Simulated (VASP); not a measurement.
# Ru (P6_3/mmc) in VASP: settings compared

Ru is run at these levels: PBEsol, PBE; tasks: vibrations by perturbation theory, elastic constants.

Everything below comes from runs of VASP 6.6.1. Logs are shortened: lines on timing, memory, paths and dates and some standing lists are left out, and cuts for length are marked.

## 1. The cell of the first run

Symmetry: P6_3/mmc, No. 194, hexagonal system. The conventional cell has a = 2.706 Å, b = 2.706 Å, c = 4.282 Å, α = 90.00°, β = 90.00°, γ = 120.00°. Within 3.5 Å of Ru (site symmetry -6m2) lie 12 Ru at 2.65 to 2.71 Å.

## 2. Vibrations by perturbation theory, PBEsol

Contents of INCAR:

```
  PREC = Accurate
  ENCUT = 520
  EDIFF = 1E-8
  ISMEAR = -1
  SIGMA = 0.05
  LREAL = False
  LASPH = True
  NELM = 60
  ALGO = Normal
  ISIF = 2
  LWAVE = False
  LCHARG = False
  GGA = PS
  NBANDS = 21
  IBRION = 8
  NSW = 1
```

Contents of KPOINTS:

```
regular mesh
0
Gamma
  10 10 6
```

Contents of POSCAR:

```
Ru
1.0
    2.7058000000      0.0000000000      0.0000000000
   -1.3529000000      2.3432915376      0.0000000000
    0.0000000000      0.0000000000      4.2819000000
Ru
2
Direct
    0.6666666667      0.3333333333      0.7500000000
    0.3333333333      0.6666666667      0.2500000000
```

Potentials or basis: VASP PAW PBE potentials, release 64 (Ru_pv).

The run is started by

```sh
$ cat potpaw_PBE.64/Ru_pv/POTCAR > POTCAR
$ mpirun -np 1 vasp_std > vasp.out
```

OUTCAR:

```text
PREC = Accurate
   ENCUT = 520
   EDIFF = 1E-8
   ISMEAR = -1
   LREAL = False
   LASPH = True
   NELM = 60
   ISIF = 2
   GGA = PS
   IBRION = 8
   NSW = 1

 ion  position               nearest neighbor table
   1  0.667  0.333  0.750-   2 2.65   2 2.65   2 2.65   2 2.65   2 2.65   2 2.65
   2  0.333  0.667  0.250-   1 2.65   1 2.65   1 2.65   1 2.65   1 2.65   1 2.65

  LATTYP: Found a hexagonal cell.
 ALAT       =     2.7058000000
 C/A-ratio  =     1.5824894671

  Lattice vectors:

 A1 = (   2.7058000000,   0.0000000000,   0.0000000000)
 A2 = (  -1.3529000000,   2.3432915376,   0.0000000000)
 A3 = (   0.0000000000,   0.0000000000,   4.2819000000)

Analysis of symmetry for initial positions (statically):
=====================================================================
 Subroutine PRICEL returns:
 Original cell was already a primitive cell.

 Routine SETGRP: Setting up the symmetry group for a
 hexagonal supercell.

 Subroutine GETGRP returns: Found 24 space group operations
 (whereof 12 operations were pure point group operations)
 out of a pool of 24 trial point group operations.

The static configuration has the point symmetry D_3d.
 The point group associated with its full space group is D_6h.

Analysis of symmetry for dynamics (positions and initial velocities):
=====================================================================
 Subroutine PRICEL returns:
 Original cell was already a primitive cell.

 Routine SETGRP: Setting up the symmetry group for a
 hexagonal supercell.

 Subroutine GETGRP returns: Found 24 space group operations
 (whereof 12 operations were pure point group operations)
 out of a pool of 24 trial point group operations.

The dynamic configuration has the point symmetry D_3d.
 The point group associated with its full space group is D_6h.

 Subroutine INISYM returns: Found 24 space group operations
 (whereof 12 operations are pure point group operations),
 and found     1 'primitive' translations

----------------------------------------------------------------------------------------

                                     Primitive cell

  volume of cell :      27.1493

  direct lattice vectors                    reciprocal lattice vectors
     2.705800000  0.000000000  0.000000000     0.369576465  0.213375072  0.000000000
    -1.352900000  2.343291538  0.000000000     0.000000000  0.426750144  0.000000000
     0.000000000  0.000000000  4.281900000     0.000000000  0.000000000  0.233541185

  length of vectors
     2.705800000  2.705800000  4.281900000     0.426750144  0.426750144  0.233541185

  position of ions in fractional coordinates (direct lattice)
     0.666666667  0.333333333  0.750000000
     0.333333333  0.666666667  0.250000000

  ion indices of the primitive-cell ions
   primitive index   ion index
                 1           1
                 2           2

----------------------------------------------------------------------------------------

 KPOINTS: regular mesh

Automatic generation of k-mesh.
 Grid dimensions read from file:
 generate k-points for:   10   10    6

 Generating k-lattice:

  Cartesian coordinates                     Fractional coordinates (reciprocal lattice)
     0.036957647  0.021337507  0.000000000     0.100000000  0.000000000  0.000000000
     0.000000000  0.042675014  0.000000000     0.000000000  0.100000000  0.000000000
     0.000000000  0.000000000  0.038923531     0.000000000  0.000000000  0.166666667

  Length of vectors
     0.042675014  0.042675014  0.038923531
[... 75 lines left out ...]
  volume/ion in A,a.u.               =      13.57        91.61
  Fermi-wavevector in a.u.,A,eV,Ry     =   1.654022  3.125649 37.222674  2.735789
  Thomas-Fermi vector in A             =   2.742361
   LORBIT       =      0    0 simple, 1 ext, 2 COOP (PROOUT), +10 PAW based schemes
   GGA     = PS    functional components
   LHFCALC =     F    Hartree Fock is set to
   AEXX    =    0.0000 exact exchange contribution
   IVDW    =     0    specifies the selected vdW correction
   LEPSILON=     F    determine dielectric tensor
   LRPA    =     F    only Hartree local field effects (RPA)
 non-spin polarized calculation
  energy-cutoff  :      520.00
  volume of cell :       27.15
 maximum number of plane-waves:       752
 NGX is ok and might be reduce to    20
   NGX =  9   NGY =  9   NGZ = 15

--------------------------------------- Ionic step        1  -------------------------------------------

 number of electron      28.0000008 magnetization

 Free energy of the ion-electron system (eV)
  ---------------------------------------------------
  ext. energy  EPLUGINS =         0.00000000
  ---------------------------------------------------
  free energy    TOTEN  =       -20.31861836 eV

  energy without entropy =      -20.30294641  energy(sigma->0) =      -20.31078239

 E-fermi :  12.7209     XC(G=0): -14.2824

 val. band max:       12.7043008447   @ k =   0.1000   0.1000   0.3333
 cond. band min:      12.7363770614   @ k =   0.4000   0.0000   0.3333
 fundamental gap:      0.0320762167
 Fermi energy:        12.7208651714

 k-point     1 :       0.0000    0.0000    0.0000
  band No.  band energies     occupation
      1     -30.9061      2.00000
      2     -29.9636      2.00000
      3     -29.9636      2.00000
      4     -29.7925      2.00000
      5     -29.7925      2.00000
      6     -29.7556      2.00000
[... 565 lines left out ...]
     20      22.9724      0.00000
     21      23.3239      0.00000

 [... further k-points ...]
[... 5 lines left out ...]
  --------------------------------------------------------------------------------------
  -------------------------------------------------------------------------------------
  Total       -0.7900997     -0.7900997     -1.5944821     -0.0000000      0.0000000      0.0000000
  in kB      -46.6266196    -46.6266196    -94.0961171     -0.0000000      0.0000000      0.0000000
  external PRESSURE =     -62.4497854 kB  Pullay stress =       0.0000000 kB

 VOLUME and BASIS-vectors are now :
 -----------------------------------------------------------------------------
  energy-cutoff  :      520.00
  volume of cell :       27.15
      direct lattice vectors                 reciprocal lattice vectors
     2.705800000  0.000000000  0.000000000     0.369576465  0.213375072  0.000000000
    -1.352900000  2.343291538  0.000000000     0.000000000  0.426750144  0.000000000
     0.000000000  0.000000000  4.281900000     0.000000000  0.000000000  0.233541185

 POSITION                                       TOTAL-FORCE (eV/Angst)
 -----------------------------------------------------------------------------------
      1.35290      0.78110      3.21143        -0.000000      0.000000      0.000000
     -0.00000      1.56219      1.07048         0.000000     -0.000000      0.000000
 -----------------------------------------------------------------------------------
    total drift:                               -0.000000      0.000000     -0.000000

  FREE ENERGIE OF THE ION-ELECTRON SYSTEM (eV)
  ---------------------------------------------------
  free  energy   TOTEN  =       -20.3186183597 eV

  energy  without entropy=      -20.3029464119  energy(sigma->0) =      -20.31078239

[... ionic steps 2 to 3 ...]

--------------------------------------- Ionic step        4  -------------------------------------------

------------------------ aborting loop because EDIFF is reached ----------------------------------------

[... ionic steps 5 to 5 ...]

--------------------------------------- Ionic step        6  -------------------------------------------

 Free energy of the ion-electron system (eV)
  ---------------------------------------------------
  ---------------------------------------------------
  free energy    TOTEN  =        -0.74295916 eV

  energy without entropy =       -0.74295916

------------------------ aborting loop because EDIFF is reached ----------------------------------------

 INTERNAL STRAIN TENSOR  FOR ION    1  DIRECTION 3   (eV/Angst):
 -----------------------------------------------------------------------------
     0.11252  0.00000  0.00000
     0.00000  0.11252 -0.00000
     0.00000 -0.00000 -0.21595

 INTERNAL STRAIN TENSOR FOR ION    2 for displacements in x,y,z  (eV/Angst):
          X           Y           Z          XY          YZ          ZX
  --------------------------------------------------------------------------------
  x     0.00000     0.00000     0.00000    -1.69749     0.00000     0.00000
  y    -1.69749     1.69749    -0.00000    -0.00000     0.00000     0.00000
  z    -0.00000    -0.00000     0.00000     0.00000     0.00000    -0.00000

 SECOND DERIVATIVES (NOT SYMMETRIZED)
 ------------------------------------
               1X          1Y          1Z          2X          2Y          2Z
  1X    -7.396759    0.000000    0.000000    7.396759    0.000000    0.000000
  1Y     0.000000   -7.396759    0.000000    0.000000    7.396759    0.000000
  1Z    -0.000000    0.000000  -10.004569    0.000000    0.000000   10.004569
  2X     7.396759    0.000000    0.000000   -7.396759    0.000000    0.000000
  2Y     0.000000    7.396759    0.000000    0.000000   -7.396759    0.000000
  2Z     0.000000    0.000000   10.004569   -0.000000    0.000000  -10.004569

 Eigenvectors and eigenvalues of the dynamical matrix
 ----------------------------------------------------

   1 f  =    6.955907 THz    43.705254 2PiTHz  232.024088 cm-1    28.767308 meV
             X         Y         Z           dx          dy          dz
      1.352900  0.781097  3.211425     0.000000    0.000000    0.707107
     -0.000000  1.562194  1.070475    -0.000000   -0.000000   -0.707107
[... 16 lines left out ...]
   5 f  =    0.000000 THz     0.000000 2PiTHz    0.000000 cm-1     0.000000 meV
             X         Y         Z           dx          dy          dz
      1.352900  0.781097  3.211425    -0.707107    0.000000    0.000000
     -0.000000  1.562194  1.070475    -0.707107   -0.000000    0.000000

   6 f/i=    0.000000 THz     0.000000 2PiTHz    0.000002 cm-1     0.000000 meV
             X         Y         Z           dx          dy          dz
      1.352900  0.781097  3.211425    -0.000000    0.500000    0.500000
     -0.000000  1.562194  1.070475    -0.000000    0.500000    0.500000

--------------------------------------------------------------------------------------------------------

 ELASTIC MODULI CONTR FROM IONIC RELAXATION (kBar)
 Direction    XX          YY          ZZ          XY          YZ          ZX
 --------------------------------------------------------------------------------
 XX         -22.9892     22.9892     -0.0000      0.0000     -0.0000      0.0000
 YY          22.9892    -22.9892      0.0000      0.0000      0.0000     -0.0000
 ZZ          -0.0000      0.0000     -0.0000     -0.0000     -0.0000      0.0000
 XY           0.0000      0.0000     -0.0000    -22.9892     -0.0000      0.0000
 YZ          -0.0000      0.0000     -0.0000     -0.0000     -0.0000      0.0000
 ZX           0.0000     -0.0000      0.0000      0.0000      0.0000     -0.0000
 --------------------------------------------------------------------------------
```

Run time: 4 min. Hardware: 1 thread of AMD EPYC 9R45 (Zen 5), shared host; peak memory 0.29 GiB.

Results:

```yaml
Highest_phonon_frequency_at_Γ: 232 cm⁻¹
```

Phonon frequencies in cm⁻¹ (negative: imaginary):
```csv
q point,frequencies
"(0.000, 0.000, 0.000)",0 0 0 200 200 232
```

Caveat: the cell wasn't relaxed at this level first, which shifts response properties; the PAW data sets were made with another functional, which shifts forces and pressure a little.

## 3. Elastic constants, PBE

Contents of INCAR:

```
SYSTEM = Ru
ALGO     = Fast           ! electronic algorithm
EDIFF    = 1E-8           ! SCF threshold, eV
ENCUT    = 600            ! plane-wave cutoff, eV
GGA      = PE             ! functional
IBRION   = 6              ! ionic algorithm
ISIF     = 3              ! what is computed and relaxed
ISMEAR   = -1             ! smearing method
LASPH    = .TRUE.         ! aspherical terms in the spheres
LCHARG   = .TRUE.         ! write CHGCAR
LREAL    = .FALSE.        ! projectors in reciprocal space
LWAVE    = .FALSE.        ! write WAVECAR
NBANDS   = 21             ! bands
NELM     = 60             ! most SCF steps
NFREE    = 2            
NSW      = 1              ! ionic steps
POTIM    = 0.015          ! step
PREC     = Accurate       ! precision mode
SIGMA    = 0.05           ! smearing width, eV
```

Contents of KPOINTS:

```
k-points
0
G
  8 8 5
  0 0 0
```

POSCAR is that of step 2.

Potentials or basis: VASP PAW PBE potentials, release 64 (Ru_pv).

The run is started by

```sh
$ cat potpaw_PBE.64/Ru_pv/POTCAR > POTCAR
$ mpirun -np 1 vasp_std > vasp.out
```

OUTCAR:

```text
SYSTEM = Ru
   EDIFF = 1E-8
   ENCUT = 600
   GGA = PE
   IBRION = 6
   ISIF = 3
   ISMEAR = -1
   LASPH = .TRUE.
   LREAL = .FALSE.
   NELM = 60
   NFREE = 2
   NSW = 1
   POTIM = 0.015
   PREC = Accurate

 ion  position               nearest neighbor table
[... 1030 lines left out ...]
   1 f  =    8.233075 THz    51.729934 2PiTHz  274.625812 cm-1    34.049246 meV
             X         Y         Z           dx          dy          dz
      1.352900  0.781097  3.211425    -0.000000    0.000000    0.707107
     -0.000000  1.562194  1.070475    -0.000000   -0.000000   -0.707107
[... 21 lines left out ...]
   6 f/i=    0.000000 THz     0.000001 2PiTHz    0.000004 cm-1     0.000000 meV
             X         Y         Z           dx          dy          dz
      1.352900  0.781097  3.211425    -0.025415   -0.117103   -0.696879
     -0.000000  1.562194  1.070475    -0.025415   -0.117103   -0.696879

--------------------------------------------------------------------------------------------------------

 ELASTIC MODULI CONTR FROM IONIC RELAXATION (kBar)
 Direction    XX          YY          ZZ          XY          YZ          ZX
 --------------------------------------------------------------------------------
 XX         -75.4181     75.4181     -0.0000     -0.0000      0.0000      0.0000
 YY          75.4181    -75.4181      0.0000      0.0000      0.0000     -0.0000
 ZZ          -0.0000      0.0000     -0.0000     -0.0000      0.0000      0.0000
 XY          -0.0000      0.0000     -0.0000    -75.4181      0.0000      0.0000
 YZ           0.0000      0.0000      0.0000      0.0000      0.0000      0.0000
 ZX           0.0000     -0.0000      0.0000      0.0000      0.0000     -0.0000
 --------------------------------------------------------------------------------

 TOTAL ELASTIC MODULI (kBar)
 Direction    XX          YY          ZZ          XY          YZ          ZX
 --------------------------------------------------------------------------------
 XX        6006.6498   1964.1495   1756.3426     -0.0000      0.0000      0.0000
 YY        1964.1495   6006.6498   1756.3426      0.0000      0.0000     -0.0000
 ZZ        1756.3426   1756.3426   6817.8080     -0.0000     -0.0000      0.0000
 XY          -0.0000      0.0000      0.0000   2021.2502      0.0000      0.0000
 YZ           0.0000     -0.0000      0.0000      0.0000   2027.7429      0.0000
 ZX           0.0000     -0.0000      0.0000      0.0000      0.0000   2027.7427
 --------------------------------------------------------------------------------
```

OSZICAR:

```text
N       E                     dE             d eps       ncg     rms          rms(c)
DAV:   1     0.308590450970E+03    0.30859E+03   -0.18976E+04  1260   0.164E+03
DAV:   2    -0.135917427977E+02   -0.32218E+03   -0.31238E+03  1285   0.469E+02
DAV:   3    -0.198170072007E+02   -0.62253E+01   -0.61924E+01  1485   0.730E+01
DAV:   4    -0.198651107218E+02   -0.48104E-01   -0.48012E-01  1589   0.609E+00
[... 242 lines left out ...]
RMM:   6    -0.185068444489E+02    0.33286E-05   -0.45165E-05  1683   0.610E-02    0.298E-03
RMM:   7    -0.185068448514E+02   -0.40249E-06   -0.66124E-06  1684   0.261E-02    0.111E-03
RMM:   8    -0.185068447982E+02    0.53199E-07   -0.96260E-07  1684   0.984E-03    0.465E-04
RMM:   9    -0.185068448269E+02   -0.28715E-07   -0.18581E-07  1667   0.441E-03    0.163E-04
RMM:  10    -0.185068448301E+02   -0.32169E-08   -0.29711E-08  1189   0.182E-03
  17 F= -.18506845E+02 E0= -.18502057E+02  d E =-.957519E-02
```

Run time: 6.3 min. Hardware: 1 thread of Intel Xeon 6975P-C, shared host; peak memory 0.25 GiB.

Results:

```
Voigt bulk modulus            : 335 GPa
Highest phonon frequency at Γ : 275 cm⁻¹
```

Phonon frequencies in cm⁻¹ (negative: imaginary):
```tsv
q point	frequencies
(0.000, 0.000, 0.000)	0 0 0 209 209 275
```

Elastic tensor in Voigt notation (GPa, in the Cartesian axes of the cell as first typed):
```
605 201 179   0   0   0
201 605 179   0   0   0
179 179 685   0   0   0
  0   0   0 203   0   0
  0   0   0   0 203   0
  0   0   0   0   0 202
```

Clamped-ion elastic tensor (GPa):
```
612 193 179   0   0   0
193 612 179   0   0   0
179 179 685   0   0   0
  0   0   0 203   0   0
  0   0   0   0 203   0
  0   0   0   0   0 210
```

On the elastic constants: the pressures along x, y and z are 4.2, 4.2 and 3.5 GPa, from OUTCAR's first "in kB" line. That line isn't among those quoted here. With IBRION = 6, VASP's tables follow a convention in which the nine constants of the upper-left block (C11, C12, …, C33) lack the cell's pressure, while stability, moduli and sound speeds follow from the slopes of stress against strain, which include it. So each of those nine had the mean of the pressures along its two axes added, and the others, such as C44, are unchanged. For a stress that isn't hydrostatic this is approximate, and the constants may still be off by about 0.73 GPa. That makes C11 605 GPa in place of 601, and the Voigt bulk modulus 335 GPa in place of 331. The table in the OUTCAR excerpt is as VASP printed it.

Caveat: the cell is under stress, which shifts elastic constants.

(Part 1 of 2 ends here.)
